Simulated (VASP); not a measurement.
# ScAl (Cmcm) in VASP: a series of runs

Runs on ScAl. Level: PBEsol. Tasks: single point.

All numbers are computed with VASP 6.6.1; they aren't measurements. Logs are shortened: lines on timing, memory, paths and dates and some standing lists are left out, and cuts for length are marked.

## Step 1: The cell of the first run

Symmetry: Cmcm, No. 63, orthorhombic system. The conventional cell has a = 3.083 Å, b = 10.673 Å, c = 4.205 Å, α = 90.00°, β = 90.00°, γ = 90.00°. Within 3.7 Å of Sc (site symmetry m2m) lie 7 Al at 2.81 to 2.93 Å and 6 Sc at 3.08 to 3.16 Å. Within 3.4 Å of Al (site symmetry m2m) lie 4 Al at 2.55 to 3.08 Å and 7 Sc at 2.81 to 2.93 Å.

## Step 2: Single point, PBEsol (17.30 Å³/atom)

The input, INCAR:

```
PREC = Accurate ; ENCUT = 520
EDIFF = 1E-6 ; ISMEAR = 0
SIGMA = 0.1 ; LREAL = F
LASPH = T ; NELM = 80
ALGO = Fast ; ISIF = 2
LWAVE = F ; LCHARG = F
GGA = PS ; NBANDS = 22
```

The input, KPOINTS:

```
Automatic mesh
0
Gamma
  14 14 10
```

The input, POSCAR:

```
ScAl
1.0
    1.5414371215     -5.3366452768      0.0000000000
    1.5414371215      5.3366452768      0.0000000000
    0.0000000000      0.0000000000      4.2049734554
Sc Al
2 2
Direct
    0.8338235550      0.1661764450      0.2500000000
    0.1661764450      0.8338235550      0.7500000000
    0.5677303231      0.4322696769      0.2500000000
    0.4322696769      0.5677303231      0.7500000000
```

Potentials or basis: VASP PAW PBE potentials, release 64 (Sc_sv, Al).

Launch:

```
cat potpaw_PBE.64/Sc_sv/POTCAR potpaw_PBE.64/Al/POTCAR > POTCAR
mpirun -np 1 vasp_std > vasp.out
```

OUTCAR:

```text
PREC = Accurate
   ENCUT = 520
   EDIFF = 1E-6
   ISMEAR = 0
   LREAL = F
   LASPH = T
   NELM = 80
   ISIF = 2
   GGA = PS

 ion  position               nearest neighbor table
   1  0.834  0.166  0.250-   4 2.81   4 2.81   4 2.81   4 2.81   3 2.84   3 2.93   3 2.93   2 3.16
                             2 3.16   2 3.16   2 3.16
   2  0.166  0.834  0.750-   3 2.81   3 2.81   3 2.81   3 2.81   4 2.84   4 2.93   4 2.93   1 3.16
                             1 3.16   1 3.16   1 3.16
   3  0.568  0.432  0.250-   4 2.55   4 2.55   2 2.81   2 2.81   2 2.81   2 2.81   1 2.84   1 2.93
                             1 2.93
   4  0.432  0.568  0.750-   3 2.55   3 2.55   1 2.81   1 2.81   1 2.81   1 2.81   2 2.84   2 2.93
                             2 2.93

  LATTYP: Found a base centered orthorhombic cell.
 ALAT       =     3.0828742430
 B/A-ratio  =     3.4621232371
 C/A-ratio  =     1.3639782631

  Lattice vectors:

 A1 = (   1.5414371215,  -5.3366452768,   0.0000000000)
 A2 = (   1.5414371215,   5.3366452768,   0.0000000000)
 A3 = (   0.0000000000,   0.0000000000,   4.2049734554)

Analysis of symmetry for initial positions (statically):
=====================================================================
 Subroutine PRICEL returns:
 Original cell was already a primitive cell.

 Routine SETGRP: Setting up the symmetry group for a
 base centered orthorhombic supercell.

 Subroutine GETGRP returns: Found  8 space group operations
 (whereof  4 operations were pure point group operations)
 out of a pool of  8 trial point group operations.

The static configuration has the point symmetry C_2h.
 The point group associated with its full space group is D_2h.

Analysis of symmetry for dynamics (positions and initial velocities):
=====================================================================
 Subroutine PRICEL returns:
 Original cell was already a primitive cell.

 Routine SETGRP: Setting up the symmetry group for a
 base centered orthorhombic supercell.

 Subroutine GETGRP returns: Found  8 space group operations
 (whereof  4 operations were pure point group operations)
 out of a pool of  8 trial point group operations.

The dynamic configuration has the point symmetry C_2h.
 The point group associated with its full space group is D_2h.

 Subroutine INISYM returns: Found  8 space group operations
 (whereof  4 operations are pure point group operations),
 and found     1 'primitive' translations

----------------------------------------------------------------------------------------

                                     Primitive cell

  volume of cell :      69.1811

  direct lattice vectors                    reciprocal lattice vectors
     1.541437122 -5.336645277  0.000000000     0.324372622 -0.093691818  0.000000000
     1.541437122  5.336645277  0.000000000     0.324372622  0.093691818  0.000000000
     0.000000000  0.000000000  4.204973455     0.000000000  0.000000000  0.237813630

  length of vectors
     5.554800735  5.554800735  4.204973455     0.337632573  0.337632573  0.237813630

  position of ions in fractional coordinates (direct lattice)
     0.833823555  0.166176445  0.250000000
     0.166176445  0.833823555  0.750000000
     0.567730323  0.432269677  0.250000000
     0.432269677  0.567730323  0.750000000

  ion indices of the primitive-cell ions
   primitive index   ion index
                 1           1
                 2           2
                 3           3
                 4           4

----------------------------------------------------------------------------------------

 KPOINTS: Automatic mesh

Automatic generation of k-mesh.
 Grid dimensions read from file:
 generate k-points for:   14   14   10

 Generating k-lattice:

  Cartesian coordinates                     Fractional coordinates (reciprocal lattice)
     0.023169473 -0.006692273  0.000000000     0.071428571  0.000000000  0.000000000
     0.023169473  0.006692273  0.000000000     0.000000000  0.071428571  0.000000000
     0.000000000  0.000000000  0.023781363     0.000000000  0.000000000  0.100000000

  Length of vectors
     0.024116612  0.024116612  0.023781363

  Shift w.r.t. Gamma in fractional coordinates (k-lattice)
     0.000000000  0.000000000  0.000000000

 Subroutine IBZKPT returns following result:
 ===========================================

 Found    342 irreducible k-points:

 Following reciprocal coordinates:
            Coordinates               Weight
  0.000000  0.000000  0.000000      1.000000
  0.071429 -0.000000  0.000000      4.000000
  0.142857  0.000000  0.000000      4.000000
  0.214286  0.000000  0.000000      4.000000
  0.285714  0.000000  0.000000      4.000000
  0.357143  0.000000  0.000000      4.000000
[... 16 lines left out ...]
  0.214286  0.142857  0.000000      4.000000
  0.285714  0.142857  0.000000      4.000000
 [... further k-points ...]
   k-points           NKPTS =    342   k-points in BZ     NKDIM =    342   number of bands    NBANDS=     22
   number of dos      NEDOS =    301   number of ions     NIONS =      4
   total plane-waves  NPLWV =  56448
   dimension x,y,z NGX =    42 NGY =   42 NGZ =   32
   dimension x,y,z NGXF=    84 NGYF=   84 NGZF=   64
   ions per type =               2   2
   NGX,Y,Z   is equivalent  to a cutoff of  12.57, 12.57, 12.65 a.u.
   NGXF,Y,Z  is equivalent  to a cutoff of  25.14, 25.14, 25.30 a.u.
 SYSTEM =  unknown system
   PREC   = accura    normal or accurate (medium, high low for compatibility)
   ISTART =      0    job   : 0-new  1-cont  2-samecut
   ICHARG =      2    charge: 1-file 2-atom 10-const
   ISPIN  =      1    spin polarized calculation?
   LNONCOLLINEAR =      F non collinear calculations
   LSORBIT =      F    spin-orbit coupling
   LASPH  =      T    aspherical Exc in radial PAW
   ENCUT  =  520.0 eV  38.22 Ry    6.18 a.u.  10.33 10.33  7.82*2*pi/ulx,y,z
   NELM   =     80;   NELMIN=  2; NELMDL= -5     # of ELM steps
   EDIFF  = 0.1E-05   stopping-criterion for ELM
   LREAL  =      F    real-space projection
   EDIFFG = 0.1E-04   stopping-criterion for IOM
   NSW    =      0    number of steps for IOM
   IBRION =     -1    ionic relax: 0-MD 1-quasi-New 2-CG
   NFREE  =      0    steps in history (QN), initial steepest desc. (CG)
   ISIF   =      2    stress and relaxation
   ISYM   =      2    0-nonsym 1-usesym 2-fastsym
   POTIM  = 0.5000    time-step for ionic-motion
   TEBEG  =    0.0;   TEEND  =   0.0 temperature during run
   PSTRESS=    0.0 pullay stress
   NELECT =      28.0000    total number of electrons
   NUPDOWN=      -1.0000    fix difference up-down
   EMIN   =  10.00;   EMAX   =-10.00  energy-range for DOS
   EFERMI =   0.00;   METHOD = LEGACY
   ISMEAR =     0;   SIGMA  =   0.10  broadening in eV -4-tet -1-fermi 0-gaus
   EFERMI_NEDOS =   21; number of points for ismear=-14 and -15
   IALGO  =     68    algorithm
   IMIX   =      4    mixing-type and parameters
     AMIX     =   0.40;   BMIX     =  1.00
     AMIX_MAG =   1.60;   BMIX_MAG =  1.00
  volume/ion in A,a.u.               =      17.30       116.71
  Fermi-wavevector in a.u.,A,eV,Ry     =   1.210965  2.288393 19.952087  1.466437
  Thomas-Fermi vector in A             =   2.346496
   LORBIT       =      0    0 simple, 1 ext, 2 COOP (PROOUT), +10 PAW based schemes
   GGA     = PS    functional components
   LHFCALC =     F    Hartree Fock is set to
   AEXX    =    0.0000 exact exchange contribution
   IVDW    =     0    specifies the selected vdW correction
   LEPSILON=     F    determine dielectric tensor
   LRPA    =     F    only Hartree local field effects (RPA)
 non-spin polarized calculation
 RMM-DIIS sequential band-by-band and
 Gauss-broadening in eV      SIGMA  =   0.10
  energy-cutoff  :      520.00
  volume of cell :       69.18
 maximum number of plane-waves:      1894
 NGX is ok and might be reduce to    42

 number of electron      28.0000000 magnetization

 Free energy of the ion-electron system (eV)
  ---------------------------------------------------
  ext. energy  EPLUGINS =         0.00000000
  ---------------------------------------------------
  free energy    TOTEN  =       -22.69967831 eV

  energy without entropy =      -22.67933977  energy(sigma->0) =      -22.68950904

 E-fermi :   6.3880     XC(G=0): -10.8070

 val. band max:        6.3739009253   @ k =   0.5000   0.1429   0.4000
 cond. band min:       6.3903672073   @ k =  -0.2143   0.2143   0.4000
 fundamental gap:      0.0164662820
 Fermi energy:         6.3879785271

 k-point     1 :       0.0000    0.0000    0.0000
  band No.  band energies     occupation
      1     -42.2275      2.00000
      2     -42.1632      2.00000
      3     -21.1300      2.00000
      4     -21.1047      2.00000
      5     -20.9392      2.00000
      6     -20.8937      2.00000
[... 14 lines left out ...]
     21      10.0334      0.00000
     22      10.6587      0.00000

 k-point     2 :       0.0714   -0.0000    0.0000
  band No.  band energies     occupation
      1     -42.2246      2.00000
      2     -42.1619      2.00000
      3     -21.1247      2.00000
      4     -21.1011      2.00000
      5     -20.9424      2.00000
      6     -20.8943      2.00000
[... 14 lines left out ...]
     21       9.9732      0.00000
     22      10.7469      0.00000

 k-point     3 :       0.1429    0.0000    0.0000
  band No.  band energies     occupation
      1     -42.2163      2.00000
      2     -42.1584      2.00000
      3     -21.1095      2.00000
      4     -21.0918      2.00000
      5     -20.9560      2.00000
      6     -20.8964      2.00000
[... 14 lines left out ...]
     21       9.9460      0.00000
     22      10.9828      0.00000
[... 476 lines left out ...]
 k-point    23 :       0.2143    0.1429    0.0000
  band No.  band energies     occupation
      1     -42.1751      2.00000
      2     -42.1466      2.00000
      3     -21.1104      2.00000
      4     -21.1091      2.00000
      5     -21.0262      2.00000
      6     -20.9433      2.00000
[... 14 lines left out ...]
     21      10.6318      0.00000
     22      11.1901      0.00000

 k-point    24 :       0.2857    0.1429    0.0000
  band No.  band energies     occupation
      1     -42.1624      2.00000
      2     -42.1474      2.00000
      3     -21.1518      2.00000
      4     -21.1484      2.00000
      5     -20.9948      2.00000
      6     -20.9439      2.00000
[... 14 lines left out ...]
     21      11.0831      0.00000
     22      11.1660      0.00000

 [... further k-points ...]

------------------------ aborting loop because EDIFF is reached ----------------------------------------

  FORCE on cell =-STRESS in cart. coord.  units (eV):
  Direction    XX          YY          ZZ          XY          YZ          ZX
  --------------------------------------------------------------------------------------
  -------------------------------------------------------------------------------------
  Total        5.4044910      5.4220568      5.4167852      0.0000000      0.0000000      0.0000000
  in kB      125.1635790    125.5703890    125.4483033      0.0000000      0.0000000      0.0000000
  external PRESSURE =     125.3940904 kB  Pullay stress =       0.0000000 kB

 VOLUME and BASIS-vectors are now :
 -----------------------------------------------------------------------------
  energy-cutoff  :      520.00
  volume of cell :       69.18
      direct lattice vectors                 reciprocal lattice vectors
     1.541437122 -5.336645277  0.000000000     0.324372622 -0.093691818  0.000000000
     1.541437122  5.336645277  0.000000000     0.324372622  0.093691818  0.000000000
     0.000000000  0.000000000  4.204973455     0.000000000  0.000000000  0.237813630

 POSITION                                       TOTAL-FORCE (eV/Angst)
 -----------------------------------------------------------------------------------
      1.54144     -3.56300      1.05124         0.000000      0.013981     -0.000000
      1.54144      3.56300      3.15373         0.000000     -0.013981      0.000000
      1.54144     -0.72291      1.05124         0.000000      0.001004      0.000000
      1.54144      0.72291      3.15373         0.000000     -0.001004      0.000000
 -----------------------------------------------------------------------------------
    total drift:                               -0.000000      0.000000     -0.000000

  FREE ENERGIE OF THE ION-ELECTRON SYSTEM (eV)
  ---------------------------------------------------
  free  energy   TOTEN  =       -22.6996783120 eV

  energy  without entropy=      -22.6793397693  energy(sigma->0) =      -22.68950904
```

It took 19 min on 1 thread of Oxide Virtual Turin-like, shared host; peak memory 0.54 GiB.

What came out:

```yaml
Free_energy: -22.6997 eV
Pressure: 12.5 GPa
Largest_force: 0.014 eV/Å
Band_gap_on_the_k_mesh: zero (bands 14 and 15 overlap by 1.56 eV)
```

Forces in eV/Å, atoms in the order of the input:
```
Sc   0.000  0.014  0.000
Sc   0.000 -0.014  0.000
Al   0.000  0.001  0.000
Al   0.000 -0.001  0.000
```

Caveat: the cell stands under pressure; the PAW data sets were made with another functional, which shifts forces and pressure a little.

## Step 3: Single point, PBEsol (17.88 Å³/atom)

This run uses another cell than the first one, of 17.88 Å³/atom.

The input, INCAR:

```
PREC = Accurate
ENCUT = 520
EDIFF = 1E-6
ISMEAR = 0
SIGMA = 0.1
LREAL = False
LASPH = True
NELM = 100
ALGO = Fast
ISIF = 2
LWAVE = False
LCHARG = True
GGA = PS
LELF = True
LVHAR = True
NBANDS = 22
```

KPOINTS is that of step 2.

The input, POSCAR:

```
ScAl
1.0
    1.5677533350     -5.3814061063      0.0000000000
    1.5677533350      5.3814061063      0.0000000000
    0.0000000000      0.0000000000      4.2397732303
Sc Al
2 2
Direct
    0.8346912219      0.1653087781      0.2500000000
    0.1653087781      0.8346912219      0.7500000000
    0.5682102952      0.4317897048      0.2500000000
    0.4317897048      0.5682102952      0.7500000000
```

Potentials or basis: VASP PAW PBE potentials, release 64 (Sc_sv, Al).

Launch:

```
cat potpaw_PBE.64/Sc_sv/POTCAR potpaw_PBE.64/Al/POTCAR > POTCAR
mpirun -np 1 vasp_std > vasp.out
```

OUTCAR:

```text
PREC = Accurate
   ENCUT = 520
   EDIFF = 1E-6
   ISMEAR = 0
   LREAL = False
   LASPH = True
   NELM = 100
   ISIF = 2
   GGA = PS

 ion  position               nearest neighbor table
   1  0.835  0.165  0.250-   4 2.84   4 2.84   4 2.84   4 2.84   3 2.87   3 2.96   3 2.96   2 3.21
                             2 3.21   2 3.21   2 3.21
   2  0.165  0.835  0.750-   3 2.84   3 2.84   3 2.84   3 2.84   4 2.87   4 2.96   4 2.96   1 3.21
                             1 3.21   1 3.21   1 3.21
   3  0.568  0.432  0.250-   4 2.58   4 2.58   2 2.84   2 2.84   2 2.84   2 2.84   1 2.87   1 2.96
                             1 2.96
   4  0.432  0.568  0.750-   3 2.58   3 2.58   1 2.84   1 2.84   1 2.84   1 2.84   2 2.87   2 2.96
                             2 2.96

  LATTYP: Found a base centered orthorhombic cell.
 ALAT       =     3.1355066700
 B/A-ratio  =     3.4325591827
 C/A-ratio  =     1.3521812187

  Lattice vectors:

 A1 = (   1.5677533350,  -5.3814061063,   0.0000000000)
 A2 = (   1.5677533350,   5.3814061063,   0.0000000000)
 A3 = (   0.0000000000,   0.0000000000,   4.2397732303)

Analysis of symmetry for initial positions (statically):
[... 184 lines left out ...]
 cond. band min:       6.1160053381   @ k =   0.2857   0.0714   0.5000
 fundamental gap:      0.0023423449
 Fermi energy:         6.1137382979

 k-point     1 :       0.0000    0.0000    0.0000
  band No.  band energies     occupation
      1     -42.6062      2.00000
      2     -42.5521      2.00000
      3     -21.4840      2.00000
      4     -21.4651      2.00000
      5     -21.3175      2.00000
      6     -21.2799      2.00000
[... 589 lines left out ...]
     21      10.6447      0.00000
     22      10.7228      0.00000

 [... further k-points ...]

------------------------ aborting loop because EDIFF is reached ----------------------------------------

  FORCE on cell =-STRESS in cart. coord.  units (eV):
  Direction    XX          YY          ZZ          XY          YZ          ZX
  --------------------------------------------------------------------------------------
  -------------------------------------------------------------------------------------
  Total        3.8908210      3.8999718      3.8962447      0.0000000     -0.0000000      0.0000000
  in kB       87.1376241     87.3425612     87.2590898      0.0000000     -0.0000000      0.0000000
  external PRESSURE =      87.2464250 kB  Pullay stress =       0.0000000 kB

 VOLUME and BASIS-vectors are now :
 -----------------------------------------------------------------------------
  energy-cutoff  :      520.00
  volume of cell :       71.54
      direct lattice vectors                 reciprocal lattice vectors
     1.567753335 -5.381406106  0.000000000     0.318927722 -0.092912520  0.000000000
     1.567753335  5.381406106  0.000000000     0.318927722  0.092912520  0.000000000
     0.000000000  0.000000000  4.239773230     0.000000000  0.000000000  0.235861671

 POSITION                                       TOTAL-FORCE (eV/Angst)
 -----------------------------------------------------------------------------------
      1.56775     -3.60222      1.05994         0.000000      0.012894      0.000000
      1.56775      3.60222      3.17983         0.000000     -0.012894     -0.000000
      1.56775     -0.73413      1.05994         0.000000      0.001610     -0.000000
      1.56775      0.73413      3.17983         0.000000     -0.001610     -0.000000
 -----------------------------------------------------------------------------------
    total drift:                                0.000000     -0.000000      0.000000

  FREE ENERGIE OF THE ION-ELECTRON SYSTEM (eV)
  ---------------------------------------------------
  free  energy   TOTEN  =       -22.8554620155 eV

  energy  without entropy=      -22.8336537855  energy(sigma->0) =      -22.84455790
```

OSZICAR:

```text
N       E                     dE             d eps       ncg     rms          rms(c)
DAV:   1     0.371606882565E+03    0.37161E+03   -0.12801E+04 15176   0.126E+03
DAV:   2    -0.448246160546E+00   -0.37206E+03   -0.36336E+03 19312   0.501E+02
DAV:   3    -0.246110623097E+02   -0.24163E+02   -0.23037E+02 24516   0.147E+02
[... 12 lines left out ...]
RMM:  16    -0.228554905483E+02    0.10003E-04   -0.19080E-05 19961   0.291E-02    0.947E-02
RMM:  17    -0.228554727483E+02    0.17800E-04   -0.22972E-05 20556   0.419E-02    0.554E-02
RMM:  18    -0.228554653723E+02    0.73760E-05   -0.18605E-05 19681   0.295E-02    0.301E-02
RMM:  19    -0.228554621550E+02    0.32172E-05   -0.10693E-05 19275   0.275E-02    0.829E-03
RMM:  20    -0.228554620155E+02    0.13957E-06   -0.23472E-06 14918   0.144E-02
   1 F= -.22855462E+02 E0= -.22844558E+02  d E =-.218082E-01
```

stdout:

```text
POSCAR found type information on POSCAR ScAl
 POSCAR found :  2 types and       4 ions
 scaLAPACK will be used
 -----------------------------------------------------------------------------
|                                                                             |
|                                                                             |
|     You enforced a specific xc type in the INCAR file but a different       |
|     I HOPE YOU KNOW WHAT YOU ARE DOING!                                     |
|                                                                             |
 -----------------------------------------------------------------------------

 LDA part: xc-table for (Slater+PW92), standard interpolation
 POSCAR, INCAR and KPOINTS ok, starting setup
 FFT: planning ... GRIDC
 FFT: planning ... GRID_SOFT
 FFT: planning ... GRID
 WAVECAR not read
 entering main loop
```

Run time: 20 min. Hardware: 1 thread of Oxide Virtual Turin-like, shared host; peak memory 0.55 GiB.

What came out:

| Item | Value |
| --- | --- |
| Free energy | -22.8555 eV |
| Pressure | 8.7 GPa |
| Largest force | 0.013 eV/Å |
| Band gap on the k mesh | zero (bands 14 and 15 overlap by 1.56 eV) |

Forces in eV/Å, atoms in the order of the input:
```
Sc   0.000  0.013  0.000
Sc   0.000 -0.013  0.000
Al   0.000  0.002  0.000
Al   0.000 -0.002  0.000
```

Caveat: the cell stands under pressure; the PAW data sets were made with another functional, which shifts forces and pressure a little.

(Continued in part 2 of 2.)
